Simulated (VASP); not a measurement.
# TeW (P6_3/mmc) in VASP: single point with PBE

Aim: the single point of TeW with PBE.

All numbers are computed with VASP 6.6.1; they aren't measurements. Logs are shortened: lines on timing, memory, paths and dates and some standing lists are left out, and cuts for length are marked.

**1. The cell of the first run**

The structure is hexagonal, space group P6_3/mmc (No. 194). The conventional cell has a = 4.689 Å, b = 4.689 Å, c = 5.512 Å, α = 90.00°, β = 90.00°, γ = 120.00°. Within 3.6 Å of W (site symmetry -3m) lie 2 W at 2.76 Å and 6 Te at 3.04 Å. Te (site symmetry -6m2) has 6 W at 3.04 Å and 6 Te at 3.86 Å within 4.0 Å.

**2. Single point, PBE, collinear spin**

File INCAR:

```
  PREC = Accurate
  ENCUT = 520
  EDIFF = 1E-6
  ISMEAR = 0
  SIGMA = 0.1
  LREAL = False
  LASPH = True
  NELM = 150
  ALGO = Normal
  ISIF = 2
  LWAVE = False
  LCHARG = False
  ISPIN = 2
  MAGMOM = 2.5 2.5 0 0
  LORBIT = 11
  LMAXMIX = 4
  GGA = PE
  NBANDS = 32
```

File KPOINTS:

```
Automatic mesh
0
Gamma
  12 12 8
```

File POSCAR:

```
TeW
1.0
    4.6891273083      0.0000000000      0.0000000000
   -2.3445636541      4.0609033705      0.0000000000
    0.0000000000      0.0000000000      5.5115485314
W Te
2 2
Direct
    0.0000000000      0.0000000000      0.0000000000
    0.0000000000      0.0000000000      0.5000000000
    0.3333333333      0.6666666667      0.2500000000
    0.6666666667      0.3333333333      0.7500000000
```

Potentials or basis: VASP PAW PBE potentials, release 64 (W_sv, Te).

Launch:

```bash
$ cat potpaw_PBE.64/W_sv/POTCAR potpaw_PBE.64/Te/POTCAR > POTCAR
$ mpirun -np 1 vasp_std > vasp.out
```

OUTCAR:

```text
PREC = Accurate
   ENCUT = 520
   EDIFF = 1E-6
   ISMEAR = 0
   LREAL = False
   LASPH = True
   NELM = 150
   ISIF = 2
   ISPIN = 2
   LORBIT = 11
   GGA = PE

 ion  position               nearest neighbor table
   1  0.000  0.000  0.000-   2 2.76   2 2.76   4 3.04   3 3.04   3 3.04   4 3.04   4 3.04   3 3.04

   2  0.000  0.000  0.500-   1 2.76   1 2.76   4 3.04   3 3.04   3 3.04   4 3.04   4 3.04   3 3.04

   3  0.333  0.667  0.250-   1 3.04   2 3.04   1 3.04   2 3.04   1 3.04   2 3.04
   4  0.667  0.333  0.750-   1 3.04   2 3.04   1 3.04   2 3.04   1 3.04   2 3.04

  LATTYP: Found a hexagonal cell.
 ALAT       =     4.6891273083
 C/A-ratio  =     1.1753889730

  Lattice vectors:

 A1 = (   4.6891273083,   0.0000000000,   0.0000000000)
 A2 = (  -2.3445636541,   4.0609033705,   0.0000000000)
 A3 = (   0.0000000000,   0.0000000000,   5.5115485314)

Analysis of symmetry for initial positions (statically):
=====================================================================
 Subroutine PRICEL returns:
 Original cell was already a primitive cell.

 Routine SETGRP: Setting up the symmetry group for a
 hexagonal supercell.

 Subroutine GETGRP returns: Found 24 space group operations
 (whereof 12 operations were pure point group operations)
 out of a pool of 24 trial point group operations.

The static configuration has the point symmetry D_3d.
 The point group associated with its full space group is D_6h.

Analysis of symmetry for dynamics (positions and initial velocities):
=====================================================================
 Subroutine PRICEL returns:
 Original cell was already a primitive cell.

 Routine SETGRP: Setting up the symmetry group for a
 hexagonal supercell.

 Subroutine GETGRP returns: Found 24 space group operations
 (whereof 12 operations were pure point group operations)
 out of a pool of 24 trial point group operations.

The dynamic configuration has the point symmetry D_3d.
 The point group associated with its full space group is D_6h.

Analysis of structural, dynamic, and magnetic symmetry:
=====================================================================
 Subroutine PRICEL returns:
 Original cell was already a primitive cell.

 Routine SETGRP: Setting up the symmetry group for a
 hexagonal supercell.

 Subroutine GETGRP returns: Found 24 space group operations
[... 133 lines left out ...]
   GGA     = PE    functional components
   LHFCALC =     F    Hartree Fock is set to
   AEXX    =    0.0000 exact exchange contribution
   IVDW    =     0    specifies the selected vdW correction
   LEPSILON=     F    determine dielectric tensor
   LRPA    =     F    only Hartree local field effects (RPA)
 spin polarized calculation
 Gauss-broadening in eV      SIGMA  =   0.10
  energy-cutoff  :      520.00
  volume of cell :      104.95
 maximum number of plane-waves:      2859
 NGX is ok and might be reduce to    36

 number of electron      39.9999997 magnetization       1.0606759

 Free energy of the ion-electron system (eV)
  ---------------------------------------------------
  ext. energy  EPLUGINS =         0.00000000
  ---------------------------------------------------
  free energy    TOTEN  =       -28.53954434 eV

  energy without entropy =      -28.52041318  energy(sigma->0) =      -28.52997876

 E-fermi :   7.4281     XC(G=0): -10.4635

 val. band max:        7.4270252079   @ k =   0.2500   0.0000   0.3750
 cond. band min:       7.4281881869   @ k =   0.4167   0.0833   0.5000
 fundamental gap:      0.0011629790
 Fermi energy:         7.4281188287

 spin component 1

 k-point     1 :       0.0000    0.0000    0.0000
  band No.  band energies     occupation
      1     -66.9868      1.00000
      2     -66.9333      1.00000
      3     -31.4795      1.00000
      4     -31.2561      1.00000
      5     -31.2561      1.00000
      6     -31.1669      1.00000
[... 829 lines left out ...]
     31      13.9986      0.00000
     32      14.3044      0.00000

 [... further k-points ...]

 spin component 2

 k-point     1 :       0.0000    0.0000    0.0000
  band No.  band energies     occupation
      1     -66.8014      1.00000
      2     -66.7477      1.00000
      3     -31.3342      1.00000
      4     -30.9531      1.00000
      5     -30.9531      1.00000
      6     -30.8629      1.00000
[... 829 lines left out ...]
     31      14.1161      0.00000
     32      14.4426      0.00000

 [... further k-points ...]

------------------------ aborting loop because EDIFF is reached ----------------------------------------

  FORCE on cell =-STRESS in cart. coord.  units (eV):
  Direction    XX          YY          ZZ          XY          YZ          ZX
  --------------------------------------------------------------------------------------
  -------------------------------------------------------------------------------------
  Total       -9.1517190     -9.1517190    -12.7396029     -0.0000000      0.0000000     -0.0000000
  in kB     -139.7091808   -139.7091808   -194.4814386     -0.0000000      0.0000000     -0.0000000
  external PRESSURE =    -157.9666001 kB  Pullay stress =       0.0000000 kB

 VOLUME and BASIS-vectors are now :
 -----------------------------------------------------------------------------
  energy-cutoff  :      520.00
  volume of cell :      104.95
      direct lattice vectors                 reciprocal lattice vectors
     4.689127308  0.000000000  0.000000000     0.213259298  0.123125313  0.000000000
    -2.344563654  4.060903371  0.000000000     0.000000000  0.246250627  0.000000000
     0.000000000  0.000000000  5.511548531     0.000000000  0.000000000  0.181437212

 POSITION                                       TOTAL-FORCE (eV/Angst)
 -----------------------------------------------------------------------------------
      0.00000      0.00000      0.00000         0.000000      0.000000      0.000000
      0.00000      0.00000      2.75577         0.000000      0.000000      0.000000
     -0.00000      2.70727      1.37789        -0.000000      0.000000     -0.000000
      2.34456      1.35363      4.13366         0.000000     -0.000000      0.000000
 -----------------------------------------------------------------------------------
    total drift:                               -0.000000     -0.000000     -0.000000

  FREE ENERGIE OF THE ION-ELECTRON SYSTEM (eV)
  ---------------------------------------------------
  free  energy   TOTEN  =       -28.5395443403 eV

  energy  without entropy=      -28.5204131778  energy(sigma->0) =      -28.52997876

 total charge

# of ion       s       p       d       tot
------------------------------------------
    1        2.321   6.129   3.333  11.783
    2        2.321   6.129   3.333  11.783
    3        1.349   1.862   0.071   3.282
    4        1.349   1.862   0.071   3.282
--------------------------------------------------
tot          7.339  15.982   6.808  30.130

 magnetization (x)

# of ion       s       p       d       tot
------------------------------------------
    1        0.026   0.008   0.383   0.417
    2        0.026   0.008   0.383   0.417
    3        0.001  -0.033   0.009  -0.023
    4        0.001  -0.033   0.009  -0.023
--------------------------------------------------
tot          0.055  -0.051   0.784   0.788
```

OSZICAR:

```text
N       E                     dE             d eps       ncg     rms          rms(c)
DAV:   1     0.356832399086E+03    0.35683E+03   -0.19637E+04 13184   0.119E+03
DAV:   2    -0.109690149656E+02   -0.36780E+03   -0.35513E+03 13824   0.350E+02
DAV:   3    -0.281163094347E+02   -0.17147E+02   -0.16661E+02 15160   0.712E+01
DAV:   4    -0.284523707833E+02   -0.33606E+00   -0.33547E+00 13328   0.103E+01
DAV:   5    -0.284601824625E+02   -0.78117E-02   -0.78113E-02 15272   0.165E+00    0.204E+01
DAV:   6    -0.284150941684E+02    0.45088E-01   -0.24383E+00 13456   0.855E+00    0.862E+00
DAV:   7    -0.285467798974E+02   -0.13169E+00   -0.42620E-01 13352   0.377E+00    0.545E+00
DAV:   8    -0.285360576055E+02    0.10722E-01   -0.72832E-02 14152   0.120E+00    0.163E+00
DAV:   9    -0.285381861280E+02   -0.21285E-02   -0.15563E-02 13904   0.613E-01    0.486E-01
DAV:  10    -0.285390897242E+02   -0.90360E-03   -0.30638E-03 14712   0.276E-01    0.260E-01
DAV:  11    -0.285394653877E+02   -0.37566E-03   -0.77958E-04 13536   0.151E-01    0.112E-01
DAV:  12    -0.285395259220E+02   -0.60534E-04   -0.57504E-05 14248   0.411E-02    0.355E-02
DAV:  13    -0.285395395579E+02   -0.13636E-04   -0.15580E-05 12784   0.208E-02    0.138E-02
DAV:  14    -0.285395437623E+02   -0.42044E-05   -0.70840E-06 12232   0.117E-02    0.602E-03
DAV:  15    -0.285395443403E+02   -0.57799E-06   -0.14156E-06 10264   0.602E-03
   1 F= -.28539544E+02 E0= -.28529979E+02  d E =-.191312E-01  mag=     1.0592
```

stdout:

```text
POSCAR found type information on POSCAR W Te
 POSCAR found :  2 types and       4 ions
 scaLAPACK will be used
 LDA part: xc-table for (Slater+PW92), standard interpolation
 POSCAR, INCAR and KPOINTS ok, starting setup
 FFT: planning ... GRIDC
 FFT: planning ... GRID_SOFT
 FFT: planning ... GRID
 WAVECAR not read
 entering main loop
```

Run time: 14 min. Hardware: 1 thread of Oxide Virtual Turin-like, shared host; peak memory 0.55 GiB.

What came out:

```
Free energy                                           : -28.5395 eV
Pressure                                              : -15.8 GPa
Net moment                                            : 1.06 μB per cell
Site moments                                          : W +0.42; Te -0.02 μB
Valence electrons inside the program's atomic spheres : W 11.78; Te 3.28
```

Caveat: the stress differs along the axes, from -19 to -14 GPa; spin-orbit coupling is left out, which moves the levels of the heavy elements.
